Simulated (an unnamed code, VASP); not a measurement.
**RbMg in VASP and in the unnamed code**

The input INCAR:

```
SYSTEM = RbMg
ALGO = Fast
EDIFF = 1E-7
EDIFFG = -0.01
ENCUT = 600
GGA = PE
IBRION = 2
ISIF = 3
ISMEAR = 0
LASPH = .True.
LCHARG = .False.
LREAL = .False.
LWAVE = .False.
NELM = 60
NSW = 100
PREC = Accurate
SIGMA = 0.1
```

The input KPOINTS:

```
k-points
0
Gamma
  6 6 6
  0 0 0
```

POSCAR

```
RbMg
1.0
    7.3693020391      0.0000000000      0.0000000000
   -3.6846510195      6.3820027740      0.0000000000
    0.0000000000      0.0000000000      5.9456868724
Rb Mg
3 3
Direct
    0.5000000000      0.0000000000      0.0000000000
    0.5000000000      0.5000000000      0.0000000000
    0.0000000000      0.5000000000      0.0000000000
    0.0000000000      0.0000000000      0.0000000000
    0.3333333333      0.6666666667      0.5000000000
    0.6666666667      0.3333333333      0.5000000000
```

Input for the unnamed code:

```yaml
crystal:
  lattice:
    - [7.3693020391, 0.0, 0.0]
    - [-3.6846510195, 6.382002774, 0.0]
    - [0.0, 0.0, 5.9456868724]
  atoms:
    - { symbol: Rb, position: [0.5, 0.0, 0.0] }
    - { symbol: Rb, position: [0.5, 0.5, 0.0] }
    - { symbol: Rb, position: [0.0, 0.5, 0.0] }
    - { symbol: Mg, position: [0.0, 0.0, 0.0] }
    - { symbol: Mg, position: [0.3333333333, 0.6666666667, 0.5] }
    - { symbol: Mg, position: [0.6666666667, 0.3333333333, 0.5] }
basis:
  ecutwfc: 420
kpoints:
  mp_grid: { grid: [6, 6, 6] }
hamiltonian:
  xc: pbe
scf:
  occupations: { method: gaussian, width: 0.1 }
output:
  forces: true
  stress: true
  eigenvalues: true
relax:
  adjacent_minimum: "off"
  f_tol: 0.01
  max_steps: 80
  cell: { stress_tol: 0.05 }
```

Alike in both runs: task relaxation of cell and atoms; functional PBE; k mesh 6 × 6 × 6; occupations gaussian, width 0.1 eV; no spin polarisation.

|  | VASP | unnamed code |
| --- | --- | --- |
| version | VASP 6.6.1 | unnamed code |
| potentials or method | VASP PAW PBE potentials, release 64 (Rb_sv, Mg), cutoff 600 eV | scalar-relativistic, plane waves, PAW |
| valence electrons in the cell | 33 | 57 |

The unnamed code gave:

```
gap on the k mesh at the Fermi level, each at its own relaxed structure (eV) : none
relaxed volume (Å³/atom)                                                     : 69.45
relaxed length of the cell vector where the two differ most in proportion (Å)              : 9.095
```

Q: What did VASP give for the same quantities?

A: gap on the k mesh at the Fermi level, each at its own relaxed structure (eV): none; relaxed volume (Å³/atom): 69.08; relaxed length of the cell vector where the two differ most in proportion (Å): 9.056.

A gap of «none» marks a metal or a gap that the smearing closes. VASP's potentials hold 33 valence electrons a cell and the unnamed code's 57, so a difference there can come from the potentials and not from the codes.

Noted on VASP's run: the volume moved by over 15 %.

How long it took:

- unnamed code: 247 s of wall time on 1 thread of an Arm Neoverse V1, started by `dft run input.yaml --threads 1 --pin off --max-ram 2560MiB --backend cpu --events-out ev --progress --plain --runs-dir out`.

Each run was timed once on a host shared with other jobs, which can slow it. The unnamed code's time covers its whole relaxation, of 13 steps. The unnamed code was a development build. These times show the scale of the cost.
